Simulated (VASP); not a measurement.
# SiC (F-43m) in VASP: a series of runs

The runs below take SiC through single point, with PBE.

All numbers are computed with VASP 6.6.1; they aren't measurements. Logs are shortened: lines on timing, memory, paths and dates and some standing lists are left out, and cuts for length are marked.

**1. The cell of the first run**

Symmetry: F-43m, No. 216, cubic system. The conventional cell has a = 4.336 Å, b = 4.336 Å, c = 4.336 Å, α = 90.00°, β = 90.00°, γ = 90.00°. Si (site symmetry -43m) has 4 C at 1.88 Å within 2.5 Å. Within 2.5 Å of C (site symmetry -43m) lie 4 Si at 1.88 Å.

**2. Single point, PBE**

Contents of INCAR:

```
PREC = Accurate
ENCUT = 600
EDIFF = 1E-6
ISMEAR = 0
SIGMA = 0.01
LREAL = False
LASPH = True
NELM = 120
ALGO = Normal
ISIF = 2
LWAVE = False
LCHARG = False
GGA = PE
NBANDS = 11
GGA_COMPAT = False
```

Contents of KPOINTS:

```
Automatic mesh
0
Gamma
  10 10 10
```

Contents of POSCAR:

```
SiC
1.0
    0.0000000000      2.1679735160      2.1679735160
    2.1679735160      0.0000000000      2.1679735160
    2.1679735160      2.1679735160      0.0000000000
Si C
1 1
Direct
    0.0000000000      0.0000000000      0.0000000000
    0.2500000000      0.2500000000      0.2500000000
```

Potentials or basis: VASP PAW PBE potentials, release 64 (Si, C).

Launch:

```bash
cat potpaw_PBE.64/Si/POTCAR potpaw_PBE.64/C/POTCAR > POTCAR
mpirun -np 1 vasp_std > vasp.out
```

OUTCAR:

```text
PREC = Accurate
   ENCUT = 600
   EDIFF = 1E-6
   ISMEAR = 0
   LREAL = False
   LASPH = True
   NELM = 120
   ISIF = 2
   GGA = PE

 ion  position               nearest neighbor table
   1  0.000  0.000  0.000-   2 1.88   2 1.88   2 1.88   2 1.88
   2  0.250  0.250  0.250-   1 1.88   1 1.88   1 1.88   1 1.88

  LATTYP: Found a face centered cubic cell.
 ALAT       =     4.3359470320

  Lattice vectors:

 A1 = (   0.0000000000,   2.1679735160,   2.1679735160)
 A2 = (   2.1679735160,   0.0000000000,   2.1679735160)
 A3 = (   2.1679735160,   2.1679735160,   0.0000000000)

Analysis of symmetry for initial positions (statically):
=====================================================================
 Subroutine PRICEL returns:
 Original cell was already a primitive cell.

 Routine SETGRP: Setting up the symmetry group for a
 face centered cubic supercell.

 Subroutine GETGRP returns: Found 24 space group operations
 (whereof 24 operations were pure point group operations)
 out of a pool of 48 trial point group operations.

The static configuration has the point symmetry T_d .

Analysis of symmetry for dynamics (positions and initial velocities):
=====================================================================
 Subroutine PRICEL returns:
 Original cell was already a primitive cell.

 Routine SETGRP: Setting up the symmetry group for a
 face centered cubic supercell.

 Subroutine GETGRP returns: Found 24 space group operations
 (whereof 24 operations were pure point group operations)
 out of a pool of 48 trial point group operations.

The dynamic configuration has the point symmetry T_d .

 Subroutine INISYM returns: Found 24 space group operations
 (whereof 24 operations are pure point group operations),
 and found     1 'primitive' translations

----------------------------------------------------------------------------------------

                                     Primitive cell

  volume of cell :      20.3794

  direct lattice vectors                    reciprocal lattice vectors
     0.000000000  2.167973516  2.167973516    -0.230630124  0.230630124  0.230630124
     2.167973516  0.000000000  2.167973516     0.230630124 -0.230630124  0.230630124
     2.167973516  2.167973516  0.000000000     0.230630124  0.230630124 -0.230630124

  length of vectors
     3.065977549  3.065977549  3.065977549     0.399463092  0.399463092  0.399463092

  position of ions in fractional coordinates (direct lattice)
     0.000000000  0.000000000  0.000000000
     0.250000000  0.250000000  0.250000000

  ion indices of the primitive-cell ions
   primitive index   ion index
                 1           1
                 2           2

----------------------------------------------------------------------------------------

 KPOINTS: Automatic mesh

Automatic generation of k-mesh.
 Grid dimensions read from file:
 generate k-points for:   10   10   10

 Generating k-lattice:

  Cartesian coordinates                     Fractional coordinates (reciprocal lattice)
    -0.023063012  0.023063012  0.023063012     0.100000000  0.000000000  0.000000000
     0.023063012 -0.023063012  0.023063012     0.000000000  0.100000000  0.000000000
     0.023063012  0.023063012 -0.023063012     0.000000000  0.000000000  0.100000000

  Length of vectors
     0.039946309  0.039946309  0.039946309

  Shift w.r.t. Gamma in fractional coordinates (k-lattice)
     0.000000000  0.000000000  0.000000000

 Subroutine IBZKPT returns following result:
 ===========================================

 Found     47 irreducible k-points:

 Following reciprocal coordinates:
            Coordinates               Weight
  0.000000  0.000000  0.000000      1.000000
  0.100000  0.000000  0.000000      8.000000
  0.200000  0.000000  0.000000      8.000000
  0.300000  0.000000  0.000000      8.000000
  0.400000  0.000000  0.000000      8.000000
  0.500000  0.000000  0.000000      4.000000
[... 16 lines left out ...]
  0.300000  0.300000  0.000000      6.000000
  0.400000  0.300000  0.000000     24.000000
 [... further k-points ...]
   k-points           NKPTS =     47   k-points in BZ     NKDIM =     47   number of bands    NBANDS=     11
   number of dos      NEDOS =    301   number of ions     NIONS =      2
   total plane-waves  NPLWV =  13824
   dimension x,y,z NGX =    24 NGY =   24 NGZ =   24
   dimension x,y,z NGXF=    48 NGYF=   48 NGZF=   48
   ions per type =               1   1
   NGX,Y,Z   is equivalent  to a cutoff of  13.01, 13.01, 13.01 a.u.
   NGXF,Y,Z  is equivalent  to a cutoff of  26.03, 26.03, 26.03 a.u.
 SYSTEM =  unknown system
   PREC   = accura    normal or accurate (medium, high low for compatibility)
   ISTART =      0    job   : 0-new  1-cont  2-samecut
   ICHARG =      2    charge: 1-file 2-atom 10-const
   ISPIN  =      1    spin polarized calculation?
   LNONCOLLINEAR =      F non collinear calculations
   LSORBIT =      F    spin-orbit coupling
   LASPH  =      T    aspherical Exc in radial PAW
   ENCUT  =  600.0 eV  44.10 Ry    6.64 a.u.   6.12  6.12  6.12*2*pi/ulx,y,z
   NELM   =    120;   NELMIN=  2; NELMDL= -5     # of ELM steps
   EDIFF  = 0.1E-05   stopping-criterion for ELM
   LREAL  =      F    real-space projection
   EDIFFG = 0.1E-04   stopping-criterion for IOM
   NSW    =      0    number of steps for IOM
   IBRION =     -1    ionic relax: 0-MD 1-quasi-New 2-CG
   NFREE  =      0    steps in history (QN), initial steepest desc. (CG)
   ISIF   =      2    stress and relaxation
   ISYM   =      2    0-nonsym 1-usesym 2-fastsym
   POTIM  = 0.5000    time-step for ionic-motion
   TEBEG  =    0.0;   TEEND  =   0.0 temperature during run
   PSTRESS=    0.0 pullay stress
   NELECT =       8.0000    total number of electrons
   NUPDOWN=      -1.0000    fix difference up-down
   EMIN   =  10.00;   EMAX   =-10.00  energy-range for DOS
   EFERMI =   0.00;   METHOD = LEGACY
   ISMEAR =     0;   SIGMA  =   0.01  broadening in eV -4-tet -1-fermi 0-gaus
   EFERMI_NEDOS =   21; number of points for ismear=-14 and -15
   IALGO  =     38    algorithm
   IMIX   =      4    mixing-type and parameters
     AMIX     =   0.40;   BMIX     =  1.00
     AMIX_MAG =   1.60;   BMIX_MAG =  1.00
  volume/ion in A,a.u.               =      10.19        68.76
  Fermi-wavevector in a.u.,A,eV,Ry     =   1.198692  2.265199 19.549694  1.436862
  Thomas-Fermi vector in A             =   2.334574
   LORBIT       =      0    0 simple, 1 ext, 2 COOP (PROOUT), +10 PAW based schemes
   GGA     = PE    functional components
   LHFCALC =     F    Hartree Fock is set to
   AEXX    =    0.0000 exact exchange contribution
   IVDW    =     0    specifies the selected vdW correction
   LEPSILON=     F    determine dielectric tensor
   LRPA    =     F    only Hartree local field effects (RPA)
 non-spin polarized calculation
 Gauss-broadening in eV      SIGMA  =   0.01
  energy-cutoff  :      600.00
  volume of cell :       20.38
 maximum number of plane-waves:       700
   NGX = 13   NGY = 13   NGZ = 13

 number of electron       8.0000000 magnetization

 Free energy of the ion-electron system (eV)
  ---------------------------------------------------
  ext. energy  EPLUGINS =         0.00000000
  ---------------------------------------------------
  free energy    TOTEN  =       -15.04942310 eV

  energy without entropy =      -15.04942310  energy(sigma->0) =      -15.04942310

 E-fermi :   8.3808     XC(G=0): -11.4228

 val. band max:        8.2780778944   @ k =   0.0000   0.0000   0.0000
 cond. band min:       9.6209038768   @ k =   0.5000   0.5000   0.0000
 fundamental gap:      1.3428259824
 Fermi energy:         8.3807870930

 k-point     1 :       0.0000    0.0000    0.0000
  band No.  band energies     occupation
      1      -7.2451      2.00000
      2       8.2781      2.00000
      3       8.2781      2.00000
      4       8.2781      2.00000
      5      14.6903      0.00000
      6      15.6927      0.00000
      7      15.6927      0.00000
      8      15.6927      0.00000
      9      22.8749      0.00000
     10      22.8749      0.00000
     11      24.9966      0.00000

 k-point     2 :       0.1000    0.0000    0.0000
  band No.  band energies     occupation
      1      -7.0474      2.00000
      2       7.2676      2.00000
      3       8.1439      2.00000
      4       8.1439      2.00000
      5      14.9280      0.00000
      6      15.9380      0.00000
      7      15.9380      0.00000
      8      15.9885      0.00000
      9      21.9156      0.00000
     10      21.9156      0.00000
     11      24.6957      0.00000

 k-point     3 :       0.2000    0.0000    0.0000
  band No.  band energies     occupation
      1      -6.4628      2.00000
      2       5.1343      2.00000
      3       7.8363      2.00000
      4       7.8363      2.00000
      5      14.6193      0.00000
      6      16.2938      0.00000
      7      16.2938      0.00000
      8      17.2041      0.00000
      9      21.2484      0.00000
     10      21.2484      0.00000
     11      23.7991      0.00000

 k-point     4 :       0.3000    0.0000    0.0000
  band No.  band energies     occupation
      1      -5.5268      2.00000
      2       2.7999      2.00000
      3       7.5193      2.00000
      4       7.5193      2.00000
      5      14.2097      0.00000
      6      16.1354      0.00000
      7      16.1354      0.00000
      8      18.1559      0.00000
      9      22.0953      0.00000
     10      22.0953      0.00000
     11      23.5593      0.00000

 k-point     5 :       0.4000    0.0000    0.0000
  band No.  band energies     occupation
      1      -4.3661      2.00000
      2       0.7208      2.00000
      3       7.2999      2.00000
      4       7.2999      2.00000
      5      13.9409      0.00000
      6      15.7411      0.00000
      7      15.7411      0.00000
      8      18.4193      0.00000
      9      24.0568      0.00000
     10      24.0568      0.00000
     11      24.1808      0.00000
[... 211 lines left out ...]
 k-point    21 :      -0.3000    0.2000    0.0000
  band No.  band energies     occupation
      1      -4.1382      2.00000
      2       1.8215      2.00000
      3       4.4388      2.00000
      4       7.1029      2.00000
      5      13.9238      0.00000
      6      16.6561      0.00000
      7      17.1233      0.00000
      8      18.7158      0.00000
      9      21.1033      0.00000
     10      23.8974      0.00000
     11      27.5214      0.00000

 k-point    22 :      -0.2000    0.2000    0.0000
  band No.  band energies     occupation
      1      -5.2130      2.00000
      2       3.4543      2.00000
      3       5.0327      2.00000
      4       7.6310      2.00000
      5      14.9178      0.00000
      6      16.4146      0.00000
      7      16.7571      0.00000
      8      17.5682      0.00000
      9      19.8697      0.00000
     10      23.8574      0.00000
     11      27.6083      0.00000

 k-point    23 :       0.3000    0.3000    0.0000
  band No.  band energies     occupation
      1      -4.9445      2.00000
      2       3.9159      2.00000
      3       5.8944      2.00000
      4       5.8944      2.00000
      5      11.4710      0.00000
      6      13.9504      0.00000
      7      19.9630      0.00000
      8      19.9630      0.00000
      9      20.8714      0.00000
     10      25.4885      0.00000
     11      30.1386      0.00000

 k-point    24 :       0.4000    0.3000    0.0000
  band No.  band energies     occupation
      1      -4.0637      2.00000
      2       2.6809      2.00000
      3       5.0967      2.00000
      4       5.6298      2.00000
      5      11.1595      0.00000
      6      13.9667      0.00000
      7      20.0649      0.00000
      8      20.3556      0.00000
      9      22.2264      0.00000
     10      26.4972      0.00000
     11      29.7736      0.00000

 [... further k-points ...]

------------------------ aborting loop because EDIFF is reached ----------------------------------------

  FORCE on cell =-STRESS in cart. coord.  units (eV):
  Direction    XX          YY          ZZ          XY          YZ          ZX
  --------------------------------------------------------------------------------------
  -------------------------------------------------------------------------------------
  Total        0.8389976      0.8389976      0.8389976      0.0000000      0.0000000     -0.0000000
  in kB       65.9598121     65.9598121     65.9598121      0.0000000      0.0000000     -0.0000000
  external PRESSURE =      65.9598121 kB  Pullay stress =       0.0000000 kB

 VOLUME and BASIS-vectors are now :
 -----------------------------------------------------------------------------
  energy-cutoff  :      600.00
  volume of cell :       20.38
      direct lattice vectors                 reciprocal lattice vectors
     0.000000000  2.167973516  2.167973516    -0.230630124  0.230630124  0.230630124
     2.167973516  0.000000000  2.167973516     0.230630124 -0.230630124  0.230630124
     2.167973516  2.167973516  0.000000000     0.230630124  0.230630124 -0.230630124

 POSITION                                       TOTAL-FORCE (eV/Angst)
 -----------------------------------------------------------------------------------
      0.00000      0.00000      0.00000         0.000000      0.000000      0.000000
      1.08399      1.08399      1.08399        -0.000000     -0.000000     -0.000000
 -----------------------------------------------------------------------------------
    total drift:                                0.000000      0.000000      0.000000

  FREE ENERGIE OF THE ION-ELECTRON SYSTEM (eV)
  ---------------------------------------------------
  free  energy   TOTEN  =       -15.0494230951 eV

  energy  without entropy=      -15.0494230951  energy(sigma->0) =      -15.04942310
```

Run time: 5.9 s. Hardware: 1 thread of Intel Xeon 8481C, shared host; peak memory 0.14 GiB.

What came out:

```yaml
Free_energy: -15.0494 eV
Pressure: 6.6 GPa
Band_gap_on_the_k_mesh: 1.34 eV (least direct gap 4.56 eV)
```

Caveat: the cell stands under pressure. A k mesh can miss the band edges.

**3. Single point, PBE (strained cell)**

Contents of INCAR:

```
SYSTEM = SiC
  PREC = Accurate
  ENCUT = 600
  EDIFF = 1E-6
  ISMEAR = 0
  SIGMA = 0.02
  LREAL = .FALSE.
  LASPH = .TRUE.
  NELM = 120
  ALGO = Normal
  ISIF = 2
  LWAVE = .FALSE.
  LCHARG = .TRUE.
  GGA = PE
  LELF = .TRUE.
  LVHAR = .TRUE.
  NBANDS = 11
  GGA_COMPAT = .FALSE.
```

Contents of KPOINTS:

```
regular mesh
0
G
  10 10 10
  0 0 0
```

POSCAR is that of step 2.

Potentials or basis: VASP PAW PBE potentials, release 64 (Si, C).

Launch:

```bash
cat potpaw_PBE.64/Si/POTCAR potpaw_PBE.64/C/POTCAR > POTCAR
mpirun -np 1 vasp_std > vasp.out
```

Run time: 5.5 s. Hardware: 1 thread of Intel Xeon 8481C, shared host; peak memory 0.14 GiB.

Results (log left out):

| Quantity | Value |
| --- | --- |
| Free energy | -15.0494 eV |
| Pressure | 6.6 GPa |
| Band gap on the k mesh | 1.34 eV (least direct gap 4.56 eV) |

Levels at points of the mesh, in eV from the valence-band top:
```
           k point  band 1  band 2  band 3  band 4  band 5  band 6  band 7  band 8  band 9
(0.00, 0.00, 0.00)  -15.52    0.00    0.00    0.00    6.41    7.41    7.41    7.41   14.60
(0.50, 0.00, 0.00)  -11.90   -8.62   -1.06   -1.06    5.57    7.29    7.29   10.14   16.38
(0.50, 0.50, 0.00)  -10.43   -7.84   -3.21   -3.21    1.34    4.38   14.21   14.21   14.99
```

Caveat: the cell differs from its parent crystal (strained cell); the cell stands under pressure.
